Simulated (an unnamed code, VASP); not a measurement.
**One calculation of Cr, two programs**

Contents of INCAR:

```
SYSTEM = Cr
PREC = Accurate ; ENCUT = 500
EDIFF = 1E-6 ; ISMEAR = -1
SIGMA = 0.1 ; LREAL = .FALSE.
LASPH = .TRUE. ; NELM = 120
ALGO = Normal ; ISIF = 2
LWAVE = .FALSE. ; LCHARG = .FALSE.
NBANDS = 12 ; GGA_COMPAT = .FALSE.
```

File KPOINTS:

```
Automatic mesh
0
G
  25 25 25
  0 0 0
```

The input POSCAR:

```
Cr
1.0
    0.0000000000      1.7726654200      1.7726654200
    1.7726654200      0.0000000000      1.7726654200
    1.7726654200      1.7726654200      0.0000000000
Cr
1
Direct
    0.0000000000      0.0000000000      0.0000000000
```

Input for the unnamed code:

```yaml
crystal:
  lattice:
    - [0.0, 1.77266542, 1.77266542]
    - [1.77266542, 0.0, 1.77266542]
    - [1.77266542, 1.77266542, 0.0]
  atoms:
    - { symbol: Cr, position: [0.0, 0.0, 0.0] }
hamiltonian:
  xc: lda
  pseudopotentials:
    kind: paw
    paw:
      Cr: "pseudopotentials/Cr.paw"
basis:
  ecutwfc: 420
  fft_grid_basis: typed
kpoints:
  mp_grid: { grid: [25, 25, 25], shift: [0, 0, 0] }
magnetization:
  spin_polarized: false
scf:
  occupations: { method: fermi_dirac, width: 0.1 }
output:
  stress: true
```

Alike in both runs: task single point; functional LDA; k mesh 25 × 25 × 25; occupations fermi-dirac, width 0.1 eV; no spin polarisation.

|  | VASP | unnamed code |
| --- | --- | --- |
| version | VASP 6.6.1 | unnamed code |
| potentials or method | VASP PAW LDA potentials, release 64 (Cr_pv), cutoff 500 eV | plane waves (420 eV) with PAW, scalar-relativistic |
| valence electrons in the cell | 12 | 14 |

|  | VASP | unnamed code | unnamed code less VASP |
| --- | --- | --- | --- |
| pressure (GPa) | 0.0 | 0.0 | +0.07 |

LDA's correlation is that of Perdew and Zunger in VASP and of Perdew and Wang (1992) in the unnamed code. VASP's potentials hold 12 valence electrons a cell and the unnamed code's 14, so a difference there can come from the potentials and not from the codes.
